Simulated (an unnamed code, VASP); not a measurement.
# Sc: VASP beside the unnamed code

```
Sc
1.0
     3.31379    0.00000    0.00000
    -1.65690    2.86983    0.00000
     0.00000    0.00000   10.58837
Sc
4
Cartesian
  3.3138 0.0000 0.0000
  3.3138 0.0000 5.2942
  0.0000 1.9132 2.6471
  1.6569 0.9566 7.9413
```

Alike in both runs: task single point; functional LDA; k mesh 13 × 13 × 4; occupations fermi-dirac, width 0.1 eV; no spin polarisation.

```csv
,VASP,unnamed code
version,VASP 6.6.1,unnamed code
potentials or method,"VASP PAW LDA potentials, release 64 (Sc_sv), cutoff 520 eV","plane waves (420 eV) with PAW, scalar-relativistic"
valence electrons in the cell,44,44
```

|  | VASP | unnamed code | unnamed code less VASP |
| --- | --- | --- | --- |
| pressure (GPa) | -5.5 | -5.5 | -0.03 |
| traceless stress, the component that is largest in VASP (GPa) | -0.07 | -0.07 | -0.003 |

LDA's correlation is that of Perdew and Zunger in VASP and of Perdew and Wang (1992) in the unnamed code.

Time and hardware:

- unnamed code: 9.9 s of wall time on 2 threads of an Arm Neoverse N1.

Each time is that of a single run on a host shared with other jobs, which can slow it. A run may also have computed things that aren't shown. The unnamed code was a development build.
